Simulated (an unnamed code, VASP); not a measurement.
## SiPO4 in VASP and in the unnamed code

The input INCAR:

```
SYSTEM = SiPO4
PREC = Accurate
ENCUT = 600
EDIFF = 1E-6
ISMEAR = -5
SIGMA = 0.1
LREAL = .FALSE.
LASPH = .TRUE.
NELM = 120
ALGO = Normal
ISIF = 2
LWAVE = .FALSE.
LCHARG = .FALSE.
GGA = PE
NBANDS = 26
GGA_COMPAT = .FALSE.
```

The input KPOINTS:

```
Automatic mesh
0
G
  5 5 5
  0 0 0
```

The input POSCAR:

```
SiPO4
1.0
    0.0000000000      4.6405340000      0.0000000000
    4.6405340000      0.0000000000      0.0000000000
    2.3202670000      2.3202670000     -3.5564570000
P Si O
1 1 4
Direct
    0.0000000000      0.0000000000      0.0000000000
    0.7500000000      0.2500000000      0.5000000000
    0.3910000000      0.2690000000      0.7380000000
    0.7310000000      0.1290000000      0.2620000000
    0.8710000000      0.9930000000      0.7380000000
    0.0070000000      0.6090000000      0.2620000000
```

Input for the unnamed code:

```yaml
crystal:
  lattice:
    - [0.0, 4.640534, 0.0]
    - [4.640534, 0.0, 0.0]
    - [2.320267, 2.320267, -3.556457]
  atoms:
    - { symbol: P, position: [0.0, 0.0, 0.0] }
    - { symbol: Si, position: [0.75, 0.25, 0.5] }
    - { symbol: O, position: [0.391, 0.269, 0.738] }
    - { symbol: O, position: [0.731, 0.129, 0.262] }
    - { symbol: O, position: [0.871, 0.993, 0.738] }
    - { symbol: O, position: [0.007, 0.609, 0.262] }
  symmetry: { tolerance: 0.0003 }
kpoints:
  mp_grid: { grid: [5, 5, 5], shift: [0, 0, 0] }
magnetization:
  spin_polarized: false
scf:
  occupations: { method: tetrahedron }
  initial_density: { chi_scale: 0.1 }
hamiltonian:
  pseudopotentials: { kind: paw }
  xc: pbe
basis:
  ecutwfc: 420
output:
  forces: true
  stress: true
  eigenvalues: true
  write_density: true
  write_potential: true
  elf: true
  volumetric_format: npy
```

Alike in both runs: task single point; functional PBE; k mesh 5 × 5 × 5; occupations tetrahedron; no spin polarisation.

```csv
,VASP,unnamed code
version,VASP 6.6.1,unnamed code
potentials or method,"VASP PAW PBE potentials, release 64 (P, Si, O), cutoff 600 eV",PAW plane waves
valence electrons in the cell,33,33
```

The unnamed code gave:

```
gap on the k mesh at the Fermi level (eV) : none
rms of the force components (eV/Å)        : 2.117
```

Problem. Estimate VASP's values.

Solution. gap on the k mesh at the Fermi level (eV): none; rms of the force components (eV/Å): 2.154.

Atom by atom the forces differ by 0.049 eV/Å (rms over components). A gap of «none» marks a metal or a gap that the smearing closes. The functional is the same, so the differences come from potentials, cutoffs and numerics. The unnamed code's warnings: band table not solved further, tetrahedron derivatives may miss energy slope.

Time and hardware:

|  | VASP | unnamed code |
| --- | --- | --- |
| wall time | not given | 10 s |
| run on | 1 core | 1 thread |
| processor | Intel Xeon 6975P-C (Granite Rapids) | Intel Xeon Platinum 8259CL (Skylake/Cascade Lake) |
| launch command | `mpirun -np 1 vasp_std > vasp.out` | `dft run input.yaml --threads 1 --pin off --max-ram 2560MiB --backend cpu --events-out ev --progress --plain --runs-dir out` |

Each run was timed once on a host shared with other jobs, which can slow it. A time includes anything else that the run computed. The unnamed code was a development build. These times show the scale of the cost.
